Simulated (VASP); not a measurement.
# SrCu15O8 (a cell with a defect) in VASP: notebook, part 2 of 2

VASP 6.6.1. Earlier steps stand in the parts before.

### 3 Electric field gradients, r2SCAN

File POSCAR:

```
SrCu15O8
1.0
   -4.2600000000      4.2600000000      4.2600000000
    4.2600000000     -4.2600000000      4.2600000000
    4.2600000000      4.2600000000     -4.2600000000
Sr Cu O
1 15 8
Direct
    0.2500000000      0.2500000000      0.2500000000
    0.7500000000      0.7500000000      0.2500000000
    0.7500000000      0.2500000000      0.7500000000
    0.2500000000      0.7500000000      0.7500000000
    0.7811307196      0.5262681904      0.5262681904
    0.2500000000     -0.0137343799      0.5137343799
    0.2500000000      0.5137343799     -0.0137343799
    0.7188692804     -0.0262681904     -0.0262681904
    0.5262681904      0.5262681904      0.7811307196
   -0.0262681904     -0.0262681904      0.7188692804
   -0.0137343799      0.5137343799      0.2500000000
    0.5137343799     -0.0137343799      0.2500000000
    0.5262681904      0.7811307196      0.5262681904
   -0.0137343799      0.2500000000      0.5137343799
   -0.0262681904      0.7188692804     -0.0262681904
    0.5137343799      0.2500000000     -0.0137343799
   -0.0550399655     -0.0550399655     -0.0550399655
    0.4970621140      0.4970621140      0.0084631782
    0.4970621140      0.0084631782      0.4970621140
    0.0084631782      0.4970621140      0.4970621140
    0.5550399655      0.5550399655      0.5550399655
    0.0029378860      0.0029378860      0.4915368218
    0.0029378860      0.4915368218      0.0029378860
    0.4915368218      0.0029378860      0.0029378860
```

File INCAR.step1:

```
SYSTEM = SrCu15O8
PREC = Accurate
ENCUT = 520
ISMEAR = -1
SIGMA = 0.01
LREAL = Auto
LASPH = .TRUE.
NELM = 100
NELECT = 222.0
NBANDS = 130
GGA = PE
ALGO = Normal
EDIFF = 1E-4
LWAVE = .TRUE.
LCHARG = .FALSE.
LUSENCCL = .FALSE.
```

File INCAR.step2:

```
SYSTEM = SrCu15O8
PREC = Accurate
ENCUT = 520
EDIFF = 1E-8
ISMEAR = -1
SIGMA = 0.01
LREAL = Auto
LASPH = .TRUE.
NELM = 100
ALGO = Normal
ISIF = 2
LWAVE = .FALSE.
LCHARG = .FALSE.
METAGGA = R2SCAN
LMIXTAU = .TRUE.
LEFG = .TRUE.
NELECT = 222.0
NBANDS = 130
ISTART = 1
LUSENCCL = .FALSE.
```

File KPOINTS:

```
regular mesh
0
G
  3 3 3
  0 0 0
```

Potentials or basis: VASP PAW PBE potentials, release 64 (Sr_sv, Cu, O).

The run is started by

```console
$ cat potpaw_PBE.64/Sr_sv/POTCAR potpaw_PBE.64/Cu/POTCAR potpaw_PBE.64/O/POTCAR > POTCAR
$ cp INCAR.step1 INCAR
$ mpirun -np 1 vasp_std > vasp.out
$ cp INCAR.step2 INCAR
$ mpirun -np 1 vasp_std > vasp.out
```

OUTCAR:

```text
SYSTEM = SrCu15O8
   PREC = Accurate
   ENCUT = 520
   EDIFF = 1E-8
   ISMEAR = -1
   LREAL = Auto
   LASPH = .TRUE.
   NELM = 100
   ISIF = 2
   METAGGA = R2SCAN
   NELECT = 222.0
   ISTART = 1

 ion  position               nearest neighbor table
   1  0.250  0.250  0.250-  17 2.25  21 2.25  11 3.18  12 3.18  14 3.18  16 3.18   6 3.18   7 3.18
                             9 3.20   5 3.20  13 3.20  10 3.20  15 3.20   8 3.20  24 3.46  20 3.46
   2  0.750  0.750  0.250-  18 1.84  22 1.84
   3  0.750  0.250  0.750-  19 1.84  23 1.84
   4  0.250  0.750  0.750-  20 1.84  24 1.84
   5  0.781  0.526  0.526-  21 1.82  20 1.83  10 2.71  15 2.71   1 3.20
   6  0.250  0.986  0.514-  19 1.82  22 1.82   1 3.18
   7  0.250  0.514  0.986-  18 1.82  23 1.82   1 3.18
   8  0.719  0.974  0.974-  17 1.82  24 1.83   9 2.71  13 2.71   1 3.20
   9  0.526  0.526  0.781-  21 1.82  18 1.83   8 2.71  15 2.71   1 3.20
  10  0.974  0.974  0.719-  17 1.82  22 1.83   5 2.71  13 2.71   1 3.20
  11  0.986  0.514  0.250-  20 1.82  23 1.82   1 3.18
  12  0.514  0.986  0.250-  19 1.82  24 1.82   1 3.18
  13  0.526  0.781  0.526-  21 1.82  19 1.83   8 2.71  10 2.71   1 3.20
  14  0.986  0.250  0.514-  20 1.82  22 1.82   1 3.18
  15  0.974  0.719  0.974-  17 1.82  23 1.83   5 2.71   9 2.71   1 3.20
  16  0.514  0.250  0.986-  18 1.82  24 1.82   1 3.18
[... 1033 lines left out ...]

  energy  without entropy=     -244.5303985849  energy(sigma->0) =     -244.53039858

 Electric field gradients (V/A^2)
---------------------------------------------------------------------
 ion       V_xx      V_yy      V_zz      V_xy      V_xz      V_yz
---------------------------------------------------------------------
   1      -0.000     0.000     0.000  -141.661  -141.661  -141.661
   2       4.752     4.752    -9.503   -38.094   -31.044   -31.044
   3       4.752    -9.503     4.752   -31.044   -38.094   -31.044
   4      -9.503     4.752     4.752   -31.044   -31.044   -38.094
   5     -10.297     5.148     5.148    35.491    35.491   -36.318
   6      -2.775     1.388     1.388    32.523    32.523   -37.013
[... 16 lines left out ...]
  23       2.184    -4.369     2.184     1.300    -9.337     1.300
  24      -4.369     2.184     2.184     1.300     1.300    -9.337
---------------------------------------------------------------------

 Electric field gradients after diagonalization (V/A^2)
 (convention: |V_zz| > |V_xx| > |V_yy|)
----------------------------------------------------------------------
 ion       V_xx      V_yy      V_zz     asymmetry (V_yy - V_xx)/ V_zz
----------------------------------------------------------------------
   1     141.661   141.661  -283.322       0.000
   2      42.846    24.070   -66.916       0.281
   3      42.846    24.070   -66.916       0.281
   4      42.846    24.070   -66.916       0.281
   5      41.466    30.532   -71.998       0.152
   6      38.400    29.639   -68.039       0.129
[... 16 lines left out ...]
  23      -8.067    -3.454    11.521       0.400
  24      -8.067    -3.454    11.521       0.400
----------------------------------------------------------------------

           NMR quadrupolar parameters

 Cq : quadrupolar parameter    Cq=e*Q*V_zz/h
 eta: asymmetry parameters     (V_yy - V_xx)/ V_zz
 Q  : nuclear electric quadrupole moment in mb (millibarn)
----------------------------------------------------------------------
 ion       Cq(MHz)       eta       Q (mb)
----------------------------------------------------------------------
   1      -0.685       0.000       1.000
   2      -0.162       0.281       1.000
   3      -0.162       0.281       1.000
   4      -0.162       0.281       1.000
   5      -0.174       0.152       1.000
   6      -0.165       0.129       1.000
[... 16 lines left out ...]
  23       0.028       0.400       1.000
  24       0.028       0.400       1.000
----------------------------------------------------------------------
```

OUTCAR.step1:

```text
SYSTEM = SrCu15O8
   PREC = Accurate
   ENCUT = 520
   ISMEAR = -1
   LREAL = Auto
   LASPH = .TRUE.
   NELM = 100
[... 1030 lines left out ...]
      5.32500     -0.94798      3.07798        -0.000000      0.014752     -0.014752
[... 16 lines left out ...]
      2.09395     -2.06892      2.09395        -0.012404      0.034389     -0.012404
     -2.06892      2.09395      2.09395         0.034389     -0.012404     -0.012404
 -----------------------------------------------------------------------------------
    total drift:                                0.000000      0.000000      0.000000

  FREE ENERGIE OF THE ION-ELECTRON SYSTEM (eV)
  ---------------------------------------------------
  free  energy   TOTEN  =      -113.9747700799 eV

  energy  without entropy=     -113.9747700799  energy(sigma->0) =     -113.97477008
```

It took 5.5 min on 1 × NVIDIA H100 80GB with 1 thread of AMD EPYC 7R13 (Zen 3), shared host; peak memory 1.6 GiB.

What came out:

```
Free energy                             : -244.5304 eV
Largest force                           : 0.238 eV/Å
Largest electric field gradient by atom : Sr -283.3; Cu -66.9, -72.0, -68.0 (each value once); O -97.6, +11.5 (each value once) V/Å²
```

Forces on the atoms (eV/Å):
```
Sr   0.000  0.000  0.000
Cu   0.000  0.000  0.000
Cu   0.000  0.000  0.000
Cu   0.000  0.000  0.000
Cu   0.028  0.036  0.036
Cu   0.000  0.001 -0.001
Cu   0.000 -0.001  0.001
Cu  -0.028 -0.036 -0.036
Cu   0.036  0.036  0.028
Cu  -0.036 -0.036 -0.028
Cu   0.001 -0.001  0.000
Cu  -0.001  0.001  0.000
Cu   0.036  0.028  0.036
Cu   0.001  0.000 -0.001
Cu  -0.036 -0.028 -0.036
Cu  -0.001  0.000  0.001
O   -0.137 -0.137 -0.137
O   -0.004 -0.004  0.038
O   -0.004  0.038 -0.004
O    0.038 -0.004 -0.004
O    0.137  0.137  0.137
O    0.004  0.004 -0.038
O    0.004 -0.038  0.004
O   -0.038  0.004  0.004
```

Levels at points of the mesh, in eV from the Fermi level:
| k point | band 109 | band 110 | band 111 | band 112 | band 113 | band 114 |
| --- | --- | --- | --- | --- | --- | --- |
| (0.00, 0.00, 0.00) | -0.28 | -0.28 | -0.28 | 0.62 | 1.44 | 1.44 |

Electric field gradients, principal values (V/Å²):
| atom | least | middle | greatest (by size) |
| --- | --- | --- | --- |
| 1 Sr | 141.661 | 141.661 | -283.322 |
| 2 Cu | 24.070 | 42.846 | -66.916 |
| 3 Cu | 24.070 | 42.846 | -66.916 |
| 4 Cu | 24.070 | 42.846 | -66.916 |
| 5 Cu | 30.532 | 41.466 | -71.998 |
| 6 Cu | 29.639 | 38.400 | -68.039 |
| 7 Cu | 29.639 | 38.400 | -68.039 |
| 8 Cu | 30.532 | 41.466 | -71.998 |
| 9 Cu | 30.532 | 41.466 | -71.998 |
| 10 Cu | 30.532 | 41.466 | -71.998 |
| 11 Cu | 29.639 | 38.400 | -68.039 |
| 12 Cu | 29.639 | 38.400 | -68.039 |
| 13 Cu | 30.532 | 41.466 | -71.998 |
| 14 Cu | 29.639 | 38.400 | -68.039 |
| 15 Cu | 30.532 | 41.466 | -71.998 |
| 16 Cu | 29.639 | 38.400 | -68.039 |
| 17 O | 48.779 | 48.779 | -97.558 |
| 18 O | -3.454 | -8.067 | 11.521 |
| 19 O | -3.454 | -8.067 | 11.521 |
| 20 O | -3.454 | -8.067 | 11.521 |
| 21 O | 48.779 | 48.779 | -97.558 |
| 22 O | -3.454 | -8.067 | 11.521 |
| 23 O | -3.454 | -8.067 | 11.521 |
| 24 O | -3.454 | -8.067 | 11.521 |

Caveat: the cell carries a net charge on a neutralising background, which shifts energy and pressure; the cell is charged against a uniform background, so pressure and absolute levels hang on convention; without QUAD_EFG the Cq values of the log hold for a quadrupole moment of 1 mb, not for the nuclei; the PAW data sets were made with another functional, which shifts forces and pressure a little.
